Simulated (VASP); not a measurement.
# AlRu (Pm-3m) in VASP: a series of runs

AlRu is run at these levels: PBEsol; tasks: single point.

Everything below comes from runs of VASP 6.6.1. Logs are shortened: lines on timing, memory, paths and dates and some standing lists are left out, and cuts for length are marked.

### Step 1. The cell of the first run

The structure is cubic, space group Pm-3m (No. 221). Conventional cell: a = 2.992 Å, b = 2.992 Å, c = 2.992 Å, α = 90.00°, β = 90.00°, γ = 90.00°. Al (site symmetry m-3m) has 8 Ru at 2.59 Å and 6 Al at 2.99 Å within 3.4 Å. Ru (site symmetry m-3m) has 8 Al at 2.59 Å and 6 Ru at 2.99 Å within 3.4 Å.

### Step 2. Single point, PBEsol

Contents of INCAR:

```
SYSTEM = AlRu
PREC = Accurate
ENCUT = 500
EDIFF = 1E-6
ISMEAR = 0
SIGMA = 0.01
LREAL = .False.
LASPH = .True.
NELM = 120
ALGO = Normal
ISIF = 2
LWAVE = .False.
LCHARG = .False.
GGA = PS
NBANDS = 16
GGA_COMPAT = .False.
```

Contents of KPOINTS:

```
Automatic mesh
0
Gamma
  12 12 12
  0 0 0
```

Contents of POSCAR:

```
AlRu
1.0
    2.9915987170      0.0000000000      0.0000000000
    0.0000000000      2.9915987170      0.0000000000
    0.0000000000      0.0000000000      2.9915987170
Al Ru
1 1
Direct
    0.0000000000      0.0000000000      0.0000000000
    0.5000000000      0.5000000000      0.5000000000
```

Potentials or basis: VASP PAW PBE potentials, release 64 (Al, Ru_pv).

Command:

```sh
$ cat potpaw_PBE.64/Al/POTCAR potpaw_PBE.64/Ru_pv/POTCAR > POTCAR
$ mpirun -np 1 vasp_std > vasp.out
```

OUTCAR:

```text
SYSTEM = AlRu
   PREC = Accurate
   ENCUT = 500
   EDIFF = 1E-6
   ISMEAR = 0
   LREAL = .False.
   LASPH = .True.
   NELM = 120
   ISIF = 2
   GGA = PS

 ion  position               nearest neighbor table
   1  0.000  0.000  0.000-   2 2.59   2 2.59   2 2.59   2 2.59   2 2.59   2 2.59   2 2.59   2 2.59

   2  0.500  0.500  0.500-   1 2.59   1 2.59   1 2.59   1 2.59   1 2.59   1 2.59   1 2.59   1 2.59

  LATTYP: Found a simple cubic cell.
 ALAT       =     2.9915987170

  Lattice vectors:

 A1 = (   2.9915987170,   0.0000000000,   0.0000000000)
 A2 = (   0.0000000000,   2.9915987170,   0.0000000000)
 A3 = (   0.0000000000,   0.0000000000,   2.9915987170)

Analysis of symmetry for initial positions (statically):
=====================================================================
 Subroutine PRICEL returns:
 Original cell was already a primitive cell.

 Routine SETGRP: Setting up the symmetry group for a
 simple cubic supercell.

 Subroutine GETGRP returns: Found 48 space group operations
 (whereof 48 operations were pure point group operations)
 out of a pool of 48 trial point group operations.

The static configuration has the point symmetry O_h .

Analysis of symmetry for dynamics (positions and initial velocities):
=====================================================================
 Subroutine PRICEL returns:
 Original cell was already a primitive cell.

 Routine SETGRP: Setting up the symmetry group for a
 simple cubic supercell.

 Subroutine GETGRP returns: Found 48 space group operations
 (whereof 48 operations were pure point group operations)
 out of a pool of 48 trial point group operations.

The dynamic configuration has the point symmetry O_h .

 Subroutine INISYM returns: Found 48 space group operations
 (whereof 48 operations are pure point group operations),
 and found     1 'primitive' translations

----------------------------------------------------------------------------------------

                                     Primitive cell

  volume of cell :      26.7738

  direct lattice vectors                    reciprocal lattice vectors
     2.991598717  0.000000000  0.000000000     0.334269431  0.000000000  0.000000000
     0.000000000  2.991598717  0.000000000     0.000000000  0.334269431  0.000000000
     0.000000000  0.000000000  2.991598717     0.000000000  0.000000000  0.334269431

  length of vectors
     2.991598717  2.991598717  2.991598717     0.334269431  0.334269431  0.334269431

  position of ions in fractional coordinates (direct lattice)
     0.000000000  0.000000000  0.000000000
     0.500000000  0.500000000  0.500000000

  ion indices of the primitive-cell ions
   primitive index   ion index
                 1           1
                 2           2

----------------------------------------------------------------------------------------

 KPOINTS: Automatic mesh

Automatic generation of k-mesh.
 Grid dimensions read from file:
 generate k-points for:   12   12   12

 Generating k-lattice:

  Cartesian coordinates                     Fractional coordinates (reciprocal lattice)
     0.027855786  0.000000000  0.000000000     0.083333333  0.000000000  0.000000000
     0.000000000  0.027855786  0.000000000     0.000000000  0.083333333  0.000000000
     0.000000000  0.000000000  0.027855786     0.000000000  0.000000000  0.083333333

  Length of vectors
     0.027855786  0.027855786  0.027855786

  Shift w.r.t. Gamma in fractional coordinates (k-lattice)
     0.000000000  0.000000000  0.000000000

 Subroutine IBZKPT returns following result:
 ===========================================

 Found     84 irreducible k-points:

 Following reciprocal coordinates:
            Coordinates               Weight
  0.000000  0.000000  0.000000      1.000000
  0.083333  0.000000  0.000000      6.000000
  0.166667  0.000000  0.000000      6.000000
  0.250000  0.000000  0.000000      6.000000
  0.333333  0.000000  0.000000      6.000000
  0.416667  0.000000  0.000000      6.000000
[... 16 lines left out ...]
  0.333333  0.333333  0.000000     12.000000
  0.416667  0.333333  0.000000     24.000000
 [... further k-points ...]
   k-points           NKPTS =     84   k-points in BZ     NKDIM =     84   number of bands    NBANDS=     16
   number of dos      NEDOS =    301   number of ions     NIONS =      2
   total plane-waves  NPLWV =  13824
   dimension x,y,z NGX =    24 NGY =   24 NGZ =   24
   dimension x,y,z NGXF=    48 NGYF=   48 NGZF=   48
   ions per type =               1   1
   NGX,Y,Z   is equivalent  to a cutoff of  13.34, 13.34, 13.34 a.u.
   NGXF,Y,Z  is equivalent  to a cutoff of  26.67, 26.67, 26.67 a.u.
 SYSTEM =  AlRu
   PREC   = accura    normal or accurate (medium, high low for compatibility)
   ISTART =      0    job   : 0-new  1-cont  2-samecut
   ICHARG =      2    charge: 1-file 2-atom 10-const
   ISPIN  =      1    spin polarized calculation?
   LNONCOLLINEAR =      F non collinear calculations
   LSORBIT =      F    spin-orbit coupling
   LASPH  =      T    aspherical Exc in radial PAW
   ENCUT  =  500.0 eV  36.75 Ry    6.06 a.u.   5.45  5.45  5.45*2*pi/ulx,y,z
   NELM   =    120;   NELMIN=  2; NELMDL= -5     # of ELM steps
   EDIFF  = 0.1E-05   stopping-criterion for ELM
   LREAL  =      F    real-space projection
   EDIFFG = 0.1E-04   stopping-criterion for IOM
   NSW    =      0    number of steps for IOM
   IBRION =     -1    ionic relax: 0-MD 1-quasi-New 2-CG
   NFREE  =      0    steps in history (QN), initial steepest desc. (CG)
   ISIF   =      2    stress and relaxation
   ISYM   =      2    0-nonsym 1-usesym 2-fastsym
   POTIM  = 0.5000    time-step for ionic-motion
   TEBEG  =    0.0;   TEEND  =   0.0 temperature during run
   PSTRESS=    0.0 pullay stress
   NELECT =      17.0000    total number of electrons
   NUPDOWN=      -1.0000    fix difference up-down
   EMIN   =  10.00;   EMAX   =-10.00  energy-range for DOS
   EFERMI =   0.00;   METHOD = LEGACY
   ISMEAR =     0;   SIGMA  =   0.01  broadening in eV -4-tet -1-fermi 0-gaus
   EFERMI_NEDOS =   21; number of points for ismear=-14 and -15
   IALGO  =     38    algorithm
   IMIX   =      4    mixing-type and parameters
     AMIX     =   0.40;   BMIX     =  1.00
     AMIX_MAG =   1.60;   BMIX_MAG =  1.00
  volume/ion in A,a.u.               =      13.39        90.34
  Fermi-wavevector in a.u.,A,eV,Ry     =   1.407088  2.659010 26.938114  1.979895
  Thomas-Fermi vector in A             =   2.529382
   LORBIT       =      0    0 simple, 1 ext, 2 COOP (PROOUT), +10 PAW based schemes
   GGA     = PS    functional components
   LHFCALC =     F    Hartree Fock is set to
   AEXX    =    0.0000 exact exchange contribution
   IVDW    =     0    specifies the selected vdW correction
   LEPSILON=     F    determine dielectric tensor
   LRPA    =     F    only Hartree local field effects (RPA)
 non-spin polarized calculation
 Gauss-broadening in eV      SIGMA  =   0.01
  energy-cutoff  :      500.00
  volume of cell :       26.77
 maximum number of plane-waves:       703
 NGX is ok and might be reduce to    24

 number of electron      16.9999995 magnetization

 Free energy of the ion-electron system (eV)
  ---------------------------------------------------
  ext. energy  EPLUGINS =         0.00000000
  ---------------------------------------------------
  free energy    TOTEN  =       -15.52206959 eV

  energy without entropy =      -15.52197313  energy(sigma->0) =      -15.52202136

 E-fermi :  10.5810     XC(G=0): -12.6876

 val. band max:       10.5721087573   @ k =   0.4167   0.3333   0.1667
 cond. band min:      10.5877462050   @ k =   0.0833   0.0833   0.0000
 fundamental gap:      0.0156374477
 Fermi energy:        10.5809839347

 k-point     1 :       0.0000    0.0000    0.0000
  band No.  band energies     occupation
      1     -31.1206      2.00000
      2     -31.1206      2.00000
      3     -31.1206      2.00000
      4       0.9131      2.00000
      5       7.0057      2.00000
      6       7.0057      2.00000
[... 8 lines left out ...]
     15      22.5820      0.00000
     16      25.6740      0.00000

 k-point     2 :       0.0833    0.0000    0.0000
  band No.  band energies     occupation
      1     -31.1349      2.00000
      2     -31.1194      2.00000
      3     -31.1194      2.00000
      4       1.0467      2.00000
      5       7.0520      2.00000
      6       7.0525      2.00000
[... 8 lines left out ...]
     15      22.5830      0.00000
     16      26.0970      0.00000

 k-point     3 :       0.1667    0.0000    0.0000
  band No.  band energies     occupation
      1     -31.1738      2.00000
      2     -31.1161      2.00000
      3     -31.1161      2.00000
      4       1.4391      2.00000
      5       7.1386      2.00000
      6       7.1843      2.00000
[... 8 lines left out ...]
     15      22.8712      0.00000
     16      27.4294      0.00000

 k-point     4 :       0.2500    0.0000    0.0000
  band No.  band energies     occupation
      1     -31.2265      2.00000
      2     -31.1116      2.00000
      3     -31.1116      2.00000
      4       2.0663      2.00000
      5       7.1026      2.00000
      6       7.3755      2.00000
[... 8 lines left out ...]
     15      23.3952      0.00000
     16      27.0646      0.00000
[... 324 lines left out ...]
 k-point    22 :       0.5000    0.2500    0.0000
  band No.  band energies     occupation
      1     -31.3177      2.00000
      2     -31.2042      2.00000
      3     -31.0935      2.00000
      4       4.8704      2.00000
      5       5.9212      2.00000
      6       8.4154      2.00000
[... 8 lines left out ...]
     15      22.5860      0.00000
     16      24.2623      0.00000

 k-point    23 :       0.3333    0.3333    0.0000
  band No.  band energies     occupation
      1     -31.2624      2.00000
      2     -31.2587      2.00000
      3     -31.0935      2.00000
      4       4.2139      2.00000
      5       6.7341      2.00000
      6       8.4274      2.00000
[... 8 lines left out ...]
     15      23.1398      0.00000
     16      25.3988      0.00000

 k-point    24 :       0.4167    0.3333    0.0000
  band No.  band energies     occupation
      1     -31.2975      2.00000
      2     -31.2560      2.00000
      3     -31.0901      2.00000
      4       4.5820      2.00000
      5       6.6593      2.00000
      6       8.6752      2.00000
[... 8 lines left out ...]
     15      22.9634      0.00000
     16      25.7630      0.00000

 [... further k-points ...]
[... 5 lines left out ...]
  --------------------------------------------------------------------------------------
  -------------------------------------------------------------------------------------
  Total       -0.5624063     -0.5624063     -0.5624063      0.0000000      0.0000000      0.0000000
  in kB      -33.6550897    -33.6550897    -33.6550897      0.0000000      0.0000000      0.0000000
  external PRESSURE =     -33.6550897 kB  Pullay stress =       0.0000000 kB

 VOLUME and BASIS-vectors are now :
 -----------------------------------------------------------------------------
  energy-cutoff  :      500.00
  volume of cell :       26.77
      direct lattice vectors                 reciprocal lattice vectors
     2.991598717  0.000000000  0.000000000     0.334269431  0.000000000  0.000000000
     0.000000000  2.991598717  0.000000000     0.000000000  0.334269431  0.000000000
     0.000000000  0.000000000  2.991598717     0.000000000  0.000000000  0.334269431

 POSITION                                       TOTAL-FORCE (eV/Angst)
 -----------------------------------------------------------------------------------
      0.00000      0.00000      0.00000         0.000000      0.000000      0.000000
      1.49580      1.49580      1.49580         0.000000      0.000000      0.000000
 -----------------------------------------------------------------------------------
    total drift:                                0.000000     -0.000000     -0.000000

  FREE ENERGIE OF THE ION-ELECTRON SYSTEM (eV)
  ---------------------------------------------------
  free  energy   TOTEN  =       -15.5220695926 eV

  energy  without entropy=      -15.5219731312  energy(sigma->0) =      -15.52202136
```

Wall time 36 s (1 thread of Intel Xeon 8481C, shared host); peak memory 0.16 GiB.

Results:

* Free energy: -15.5221 eV
* Pressure: -3.4 GPa
* Band gap on the k mesh: zero (an odd number of electrons rules out a gap without spin polarisation)

Levels at points of the mesh, in eV from the Fermi level:
| k point | band 5 | band 6 | band 7 | band 8 | band 9 | band 10 | band 11 | band 12 | band 13 | band 14 |
| --- | --- | --- | --- | --- | --- | --- | --- | --- | --- | --- |
| (0.00, 0.00, 0.00) | -3.58 | -3.58 | 0.20 | 0.20 | 0.20 | 6.09 | 6.09 | 6.09 | 11.01 | 11.01 |
| (0.50, 0.00, 0.00) | -5.46 | -2.78 | -1.59 | -1.59 | 0.46 | 2.30 | 7.47 | 11.01 | 11.01 | 12.00 |
| (0.50, 0.50, 0.00) | -3.08 | -1.35 | -1.35 | -1.15 | -1.15 | 1.54 | 5.29 | 6.29 | 10.61 | 12.01 |
| (0.50, 0.50, 0.50) | -4.62 | -4.62 | 1.64 | 1.64 | 2.62 | 4.12 | 4.12 | 4.12 | 8.59 | 8.59 |

Caveat: the cell stands under tension; the PAW data sets were made with another functional, which shifts forces and pressure a little.

### Step 3. Single point, PBEsol

Contents of INCAR:

```
PREC = Accurate
ENCUT = 500
EDIFF = 1E-6
ISMEAR = 0
SIGMA = 0.05
LREAL = F
LASPH = T
NELM = 120
ALGO = Normal
ISIF = 2
LWAVE = F
LCHARG = F
GGA = PS
NBANDS = 16
GGA_COMPAT = F
```

Contents of KPOINTS:

```
Automatic mesh
0
Gamma
  12 12 12
```

POSCAR is that of step 2.

Potentials or basis: VASP PAW PBE potentials, release 64 (Al, Ru_pv).

Command:

```sh
$ cat potpaw_PBE.64/Al/POTCAR potpaw_PBE.64/Ru_pv/POTCAR > POTCAR
$ mpirun -np 1 vasp_std > vasp.out
```

Wall time 16 s (1 thread of Intel Xeon 8481C, shared host); peak memory 0.16 GiB.

It converged, with:

| Quantity | Value |
| --- | --- |
| Free energy | -15.5231 eV |
| Pressure | -3.4 GPa |
| Band gap on the k mesh | zero (an odd number of electrons rules out a gap without spin polarisation) |

Levels at points of the mesh, in eV from the Fermi level:
```
           k point  band 5  band 6  band 7  band 8  band 9  band 10  band 11  band 12  band 13  band 14
(0.00, 0.00, 0.00)   -3.58   -3.58    0.19    0.19    0.19     6.08     6.08     6.08    11.00    11.00
(0.50, 0.00, 0.00)   -5.47   -2.78   -1.59   -1.59    0.45     2.29     7.46    11.00    11.00    12.00
(0.50, 0.50, 0.00)   -3.09   -1.36   -1.36   -1.16   -1.16     1.54     5.28     6.28    10.60    12.00
(0.50, 0.50, 0.50)   -4.63   -4.63    1.63    1.63    2.61     4.11     4.11     4.11     8.58     8.58
```

Caveat: the cell stands under tension; the PAW data sets were made with another functional, which shifts forces and pressure a little.
